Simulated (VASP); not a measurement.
Wanted: the native input for a VASP 6.6.1 run.

| Quantity | Value |
| --- | --- |
| Task | single point |
| Functional | PBE |
| Potentials or basis | VASP PAW PBE potentials, release 64 (Al, Ti_sv) |
| Cutoff | 520 eV |
| k mesh | 9 × 9 × 1 |
| Occupations | gaussian, width 0.1 eV |
| Spin | no spin polarisation |
| Dipole correction | yes |
| Further INCAR settings | ALGO = Normal; EDIFF = 1e-06; NBANDS = 18 |

The structure of TiAl3 lies in POSCAR:

```
TiAl3
1.0
    3.8453468587      0.0000000000      0.0000000000
    0.0000000000      3.8453468587      0.0000000000
    0.0000000000      0.0000000000     17.1557023981
Al Ti
3 1
Direct
    0.5000000000      0.0000000000      0.4371724238
    0.0000000000      0.5000000000      0.4371724238
    0.0000000000      0.0000000000      0.5628275762
    0.5000000000      0.5000000000      0.5628275762
```

This cell differs from its parent crystal: atoms taken out.

These files were run (other wordings do the same):

INCAR

```
SYSTEM = TiAl3
  PREC = Accurate
  ENCUT = 520
  EDIFF = 1E-6
  ISMEAR = 0
  SIGMA = 0.1
  LREAL = .False.
  LASPH = .True.
  NELM = 80
  ALGO = Normal
  ISIF = 2
  LWAVE = .False.
  LCHARG = .False.
  LDIPOL = .True.
  IDIPOL = 3
  DIPOL = 0.5 0.5 0.500
  GGA = PE
  NBANDS = 18
```

KPOINTS

```
regular mesh
0
Gamma
  9 9 1
  0 0 0
```

Potentials or basis: VASP PAW PBE potentials, release 64 (Al, Ti_sv).

The run is started by

```bash
$ cat potpaw_PBE.64/Al/POTCAR potpaw_PBE.64/Ti_sv/POTCAR > POTCAR
$ mpirun -np 1 vasp_std > vasp.out
```

Results of the run:

```
Largest force          : 0.978 eV/Å
Band gap on the k mesh : zero (an odd number of electrons rules out a gap without spin polarisation)
```

Caveat: the cell differs from its parent crystal (atoms taken out).

Run time: 72 s on 1 thread of Intel(R) Xeon(R) Platinum 8488C (Sapphire Rapids), with other jobs on the host, peak memory 0.35 GiB.
